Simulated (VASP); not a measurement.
# Li3H2 in VASP: a series of runs, part 2 of 2

VASP 6.6.1.

## (3) Single point, LDA

INCAR

```
SYSTEM = Li3H2
  PREC = Accurate
  ENCUT = 650
  EDIFF = 1E-6
  ISMEAR = 0
  SIGMA = 0.1
  LREAL = .False.
  LASPH = .True.
  NELM = 120
  ALGO = Normal
  ISIF = 2
  LWAVE = .False.
  LCHARG = .False.
  LDIPOL = .True.
  IDIPOL = 3
  DIPOL = 0.5 0.5 0.480
  GGA = CA
  NBANDS = 14
  GGA_COMPAT = .False.
  NELMDL = -8
```

KPOINTS

```
Automatic mesh
0
Gamma
  6 6 1
  0 0 0
```

POSCAR

```
Li3H2
1.0
    2.8803994732      0.0000000000      0.0000000000
    1.4401997366      2.4944991168      0.0000000000
    0.0000000000      0.0000000000     22.5277544823
Li H
3 2
Direct
    0.0000000000      0.0000000000      0.3617759598
    0.6666666667      0.6666666667      0.4661732411
    1.0000000000      1.0000000000      0.6382240402
    0.3333333333      0.3333333333      0.4139746004
    1.0000000000      1.0000000000      0.5183718817
```

Potentials or basis: VASP PAW LDA potentials, release 64 (Li_sv, H).

Launch:

```
cat potpaw_LDA.64/Li_sv/POTCAR potpaw_LDA.64/H/POTCAR > POTCAR
mpirun -np 1 vasp_std > vasp.out
```

OUTCAR:

```text
SYSTEM = Li3H2
   PREC = Accurate
   ENCUT = 650
   EDIFF = 1E-6
   ISMEAR = 0
   LREAL = .False.
   LASPH = .True.
   NELM = 120
   ISIF = 2
   GGA = CA
   NELMDL = -8

 ion  position               nearest neighbor table
   1  0.000  0.000  0.362-
   2  0.667  0.667  0.466-
   3  0.000  0.000  0.638-
   4  0.333  0.333  0.414-
   5  0.000  0.000  0.518-

  LATTYP: Found a hexagonal cell.
 ALAT       =     2.8803994732
 C/A-ratio  =     7.8210521465

  Lattice vectors:

 A1 = (  -1.4401997366,  -2.4944991168,   0.0000000000)
 A2 = (   2.8803994732,   0.0000000000,   0.0000000000)
 A3 = (   0.0000000000,   0.0000000000,  22.5277544823)

Analysis of symmetry for initial positions (statically):
=====================================================================
 Subroutine PRICEL returns:
 Original cell was already a primitive cell.

 Routine SETGRP: Setting up the symmetry group for a
 hexagonal supercell.

 Subroutine GETGRP returns: Found  6 space group operations
 (whereof  6 operations were pure point group operations)
 out of a pool of 24 trial point group operations.

The static configuration has the point symmetry C_3v.

Analysis of symmetry for dynamics (positions and initial velocities):
=====================================================================
 Subroutine PRICEL returns:
 Original cell was already a primitive cell.

 Routine SETGRP: Setting up the symmetry group for a
 hexagonal supercell.

 Subroutine GETGRP returns: Found  6 space group operations
 (whereof  6 operations were pure point group operations)
 out of a pool of 24 trial point group operations.

The dynamic configuration has the point symmetry C_3v.

 Subroutine INISYM returns: Found  6 space group operations
 (whereof  6 operations are pure point group operations),
 and found     1 'primitive' translations

----------------------------------------------------------------------------------------

                                     Primitive cell

  volume of cell :     161.8654

  direct lattice vectors                    reciprocal lattice vectors
     2.880399473  0.000000000  0.000000000     0.347174067 -0.200441041  0.000000000
     1.440199737  2.494499117  0.000000000     0.000000000  0.400882082  0.000000000
     0.000000000  0.000000000 22.527754482     0.000000000  0.000000000  0.044389688

  length of vectors
     2.880399473  2.880399473 22.527754482     0.400882082  0.400882082  0.044389688

  position of ions in fractional coordinates (direct lattice)
     0.000000000  0.000000000  0.361775960
     0.666666667  0.666666667  0.466173241
     0.000000000  0.000000000  0.638224040
     0.333333333  0.333333333  0.413974600
     0.000000000  0.000000000  0.518371882

  ion indices of the primitive-cell ions
   primitive index   ion index
                 1           1
                 2           2
                 3           3
                 4           4
                 5           5

----------------------------------------------------------------------------------------

 KPOINTS: Automatic mesh
[... 39 lines left out ...]
   NGXF,Y,Z  is equivalent  to a cutoff of  27.70, 27.70, 28.34 a.u.
 SYSTEM =  Li3H2
   PREC   = accura    normal or accurate (medium, high low for compatibility)
   ISTART =      0    job   : 0-new  1-cont  2-samecut
   ICHARG =      2    charge: 1-file 2-atom 10-const
   ISPIN  =      1    spin polarized calculation?
   LNONCOLLINEAR =      F non collinear calculations
   LSORBIT =      F    spin-orbit coupling
   LASPH  =      T    aspherical Exc in radial PAW
   ENCUT  =  650.0 eV  47.77 Ry    6.91 a.u.   5.99  5.99 46.83*2*pi/ulx,y,z
   NELM   =    120;   NELMIN=  2; NELMDL= -8     # of ELM steps
   EDIFF  = 0.1E-05   stopping-criterion for ELM
   LREAL  =      F    real-space projection
   EDIFFG = 0.1E-04   stopping-criterion for IOM
   NSW    =      0    number of steps for IOM
   IBRION =     -1    ionic relax: 0-MD 1-quasi-New 2-CG
   NFREE  =      0    steps in history (QN), initial steepest desc. (CG)
   ISIF   =      2    stress and relaxation
   ISYM   =      2    0-nonsym 1-usesym 2-fastsym
   POTIM  = 0.5000    time-step for ionic-motion
   TEBEG  =    0.0;   TEEND  =   0.0 temperature during run
   PSTRESS=    0.0 pullay stress
   NELECT =      11.0000    total number of electrons
   NUPDOWN=      -1.0000    fix difference up-down
   EMIN   =  10.00;   EMAX   =-10.00  energy-range for DOS
   EFERMI =   0.00;   METHOD = LEGACY
   ISMEAR =     0;   SIGMA  =   0.10  broadening in eV -4-tet -1-fermi 0-gaus
   EFERMI_NEDOS =   21; number of points for ismear=-14 and -15
   IALGO  =     38    algorithm
   IMIX   =      4    mixing-type and parameters
     AMIX     =   0.40;   BMIX     =  1.00
     AMIX_MAG =   1.60;   BMIX_MAG =  1.00
  volume/ion in A,a.u.               =      32.37       218.46
  Fermi-wavevector in a.u.,A,eV,Ry     =   0.668069  1.262467  6.072493  0.446316
  Thomas-Fermi vector in A             =   1.742868
   LORBIT       =      0    0 simple, 1 ext, 2 COOP (PROOUT), +10 PAW based schemes
   GGA     = CA    functional components
   LHFCALC =     F    Hartree Fock is set to
   AEXX    =    0.0000 exact exchange contribution
   IVDW    =     0    specifies the selected vdW correction
   LEPSILON=     F    determine dielectric tensor
   LRPA    =     F    only Hartree local field effects (RPA)
 non-spin polarized calculation
 Gauss-broadening in eV      SIGMA  =   0.10
  energy-cutoff  :      650.00
  volume of cell :      161.87
 maximum number of plane-waves:      6150
   NGX = 11   NGY = 11   NGZ = 93

 dipolmoment           0.000000      0.000000      0.000109 electrons x Angstroem

 number of electron      10.9999998 magnetization

 dipolmoment           0.000000      0.000000     -0.000881 electrons x Angstroem

 Free energy of the ion-electron system (eV)
  ---------------------------------------------------
  ext. energy  EPLUGINS =         0.00000000
  ---------------------------------------------------
  free energy    TOTEN  =       -12.92050722 eV

  energy without entropy =      -12.90922902  energy(sigma->0) =      -12.91486812

 E-fermi :  -2.4071     XC(G=0):  -3.7612

 val. band max:       -2.4281899125   @ k =  -0.3333   0.3333   0.0000
 cond. band min:      -2.2610893458   @ k =   0.3333  -0.0000   0.0000
 fundamental gap:      0.1671005667
 Fermi energy:        -2.4071137747

 k-point     1 :       0.0000    0.0000    0.0000
  band No.  band energies     occupation
      1     -48.6473      2.00000
      2     -48.1503      2.00000
      3     -46.2103      2.00000
      4      -8.3275      2.00000
      5      -5.7508      2.00000
      6      -3.9233      2.00000
      7      -3.0332      2.00000
      8      -0.7645      0.00000
      9       1.1384      0.00000
     10       1.5560      0.00000
     11       2.5425      0.00000
     12       3.1798      0.00000
     13       4.8409      0.00000
     14       5.2927      0.00000
[... 88 lines left out ...]
      1     -48.6188      2.00000
      2     -48.1201      2.00000
      3     -46.1784      2.00000
      4      -4.9175      2.00000
      5      -2.4282      1.23434
      6       0.0537      0.00000
      7       0.6920      0.00000
      8       0.6932      0.00000
      9       2.1927      0.00000
     10       2.4060      0.00000
     11       4.9461      0.00000
     12       4.9610      0.00000
     13       5.0161      0.00000
     14       5.4514      0.00000

------------------------ aborting loop because EDIFF is reached ----------------------------------------

 vacuum level on the upper side and lower side of the slab       (xc-potential included)        -0.178        -0.149

  FORCE on cell =-STRESS in cart. coord.  units (eV):
  Direction    XX          YY          ZZ          XY          YZ          ZX
  --------------------------------------------------------------------------------------
  -------------------------------------------------------------------------------------
  Total        0.0592478      0.0592478     -3.6366698      0.0000000      0.0000000     -0.0000000
  in kB        0.5864473      0.5864473    -35.9965163      0.0000000      0.0000000     -0.0000000
  external PRESSURE =     -11.6078739 kB  Pullay stress =       0.0000000 kB

 VOLUME and BASIS-vectors are now :
 -----------------------------------------------------------------------------
  energy-cutoff  :      650.00
  volume of cell :      161.87
      direct lattice vectors                 reciprocal lattice vectors
     2.880399473  0.000000000  0.000000000     0.347174067 -0.200441041  0.000000000
     1.440199737  2.494499117  0.000000000     0.000000000  0.400882082  0.000000000
     0.000000000  0.000000000 22.527754482     0.000000000  0.000000000  0.044389688

 POSITION                                       TOTAL-FORCE (eV/Angst)
 -----------------------------------------------------------------------------------
      0.00000      0.00000      8.15000         0.000000      0.000000      0.711384
      2.88040      1.66300     10.50184        -0.000000     -0.000000      1.085290
      0.00000      0.00000     14.37775         0.000000      0.000000     -0.641733
      1.44020      0.83150      9.32592         0.000000     -0.000000     -0.831597
      0.00000      0.00000     11.67775         0.000000      0.000000     -0.323344
 -----------------------------------------------------------------------------------
    total drift:                               -0.000000     -0.000000      0.000081

  FREE ENERGIE OF THE ION-ELECTRON SYSTEM (eV)
  ---------------------------------------------------
  free  energy   TOTEN  =       -12.9205072232 eV

  energy  without entropy=      -12.9092290171  energy(sigma->0) =      -12.91486812

 vacuum level on the upper side and lower side of the slab         1.645         1.709
```

It took 28 s on 1 thread of Intel Xeon 8481C, shared host; peak memory 0.24 GiB.

Results:

```
Free energy            : -12.9205 eV
Largest force          : 1.085 eV/Å
Band gap on the k mesh : zero (an odd number of electrons rules out a gap without spin polarisation)
```

Forces on the atoms (eV/Å):
```
Li   0.000  0.000  0.711
Li   0.000  0.000  1.085
Li   0.000  0.000 -0.642
H    0.000  0.000 -0.832
H    0.000  0.000 -0.323
```

Levels at points of the mesh, in eV from the Fermi level:
```
           k point  band 1  band 2  band 3  band 4  band 5  band 6  band 7  band 8  band 9  band 10
(0.00, 0.00, 0.00)  -46.24  -45.74  -43.80   -5.92   -3.34   -1.52   -0.63    1.64    3.55     3.96
(0.50, 0.00, 0.00)  -46.21  -45.72  -43.77   -3.22   -0.46    1.13    2.06    4.53    4.80     5.26
```

Caveat: the k points lie up to 0.42 Å⁻¹ apart, too coarse for converged energies and pressures of a metal.

The gap in the log of VASP goes by the Fermi energy; the results here count the filled bands.